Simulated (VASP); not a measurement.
A run of VASP 6.6.1 is set up as follows.

File INCAR:

```
ALGO     = Normal         # electronic algorithm
EDIFF    = 1E-6           # SCF threshold, eV
ENCUT    = 500            # plane-wave cutoff, eV
GGA      = PS             # functional
GGA_COMPAT= F            
ISIF     = 2              # what is computed and relaxed
ISMEAR   = 0              # smearing method
LASPH    = T              # aspherical terms in the spheres
LCHARG   = F              # write CHGCAR
LREAL    = F              # projectors in reciprocal space
LWAVE    = F              # write WAVECAR
NBANDS   = 16             # bands
NELM     = 120            # most SCF steps
PREC     = Accurate       # precision mode
SIGMA    = 0.01           # smearing width, eV
```

File KPOINTS:

```
k-points
0
Gamma
  6 6 4
```

The input POSCAR:

```
CdS
1.0
    4.2611700000      0.0000000000      0.0000000000
   -2.1305850000      3.6902814698      0.0000000000
    0.0000000000      0.0000000000      5.8041730000
Cd S
1 1
Direct
    0.0000000000      0.0000000000      0.4426900000
    0.6666666667      0.3333333333      0.4343100000
```

Potentials or basis: VASP PAW PBE potentials, release 64 (Cd, S).

Command:

```console
$ cat potpaw_PBE.64/Cd/POTCAR potpaw_PBE.64/S/POTCAR > POTCAR
$ mpirun -np 1 vasp_std > vasp.out
```

What does it give for the band gap on the k mesh?

1.42 eV.

Predict the largest force.

0.014 eV/Å.

What does it give for the pressure?

-1.3 GPa.

Stress tensor (GPa, compression positive):
```
-1.94  0.00  0.00
 0.00 -1.94  0.00
 0.00  0.00 -0.01
```

Caveat: the PAW data sets were made with another functional, which shifts forces and pressure a little. A k mesh can miss the band edges.

Run time: the PBEsol single point behind this (2 atoms in its input) needed 28 s on one MPI rank of AMD EPYC 7R43 (Zen 3). The host was shared with other jobs.
